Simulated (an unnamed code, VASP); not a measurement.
# One calculation of PtSe, two programs

```xyz
2
Lattice="0.0000 2.7984 2.7984 2.7984 0.0000 2.7984 2.7984 2.7984 0.0000" Properties=species:S:1:pos:R:3 pbc="T T T"
Pt    2.7984    2.7984    2.7984
Se    0.0000    0.0000    0.0000
```

Alike in both runs: task relaxation of cell and atoms; functional PBE; k mesh 8 × 8 × 8; occupations fermi-dirac, width 0.05 eV; no spin polarisation; Hubbard terms Pt d U = 2.0 eV.

|  | VASP | unnamed code |
| --- | --- | --- |
| version | VASP 6.6.1 | unnamed code |
| potentials or method | VASP PAW PBE potentials, release 64 (Pt, Se) | unnamed-code PAW |
| plane-wave cutoff (eV) | 600 | 420 |
| valence electrons in the cell | 16 | 34 |

```csv
,VASP,unnamed code,unnamed code less VASP
"gap on the k mesh at the Fermi level, each at its own relaxed structure (eV)",none,none,-
relaxed volume (Å³/atom),18.27,18.50,+0.236
relaxed cell length with the largest relative difference (Å),3.725,3.741,+0.0160
```

The programs project onto different local orbitals, so the same U acts differently, and such runs can settle in different states. A gap of «none» marks a metal or a gap that the smearing closes. VASP's potentials hold 16 valence electrons a cell and the unnamed code's 34, so a difference there can come from the potentials and not from the codes.

Spin-orbit coupling is off throughout. Noted on VASP's run: the volume moved by over 15 %. Noted on the unnamed code's run: the volume moved by over 15 %; the plane-wave basis is chosen anew once the cell has moved, so the energies of steps on either side of that aren't comparable.

Cost of the runs:

- unnamed code: 5.2 s of wall time on 2 threads of an Intel Xeon Platinum 8488C (Sapphire Rapids), started by `dft run input.yaml --threads 2 --pin off --max-ram 5632MiB --backend cpu --events-out ev --progress --plain --runs-dir out`.

Each run was timed once on a host shared with other jobs, which can slow it. The unnamed code's time covers its whole relaxation, of 5 steps. The unnamed code was a development build.
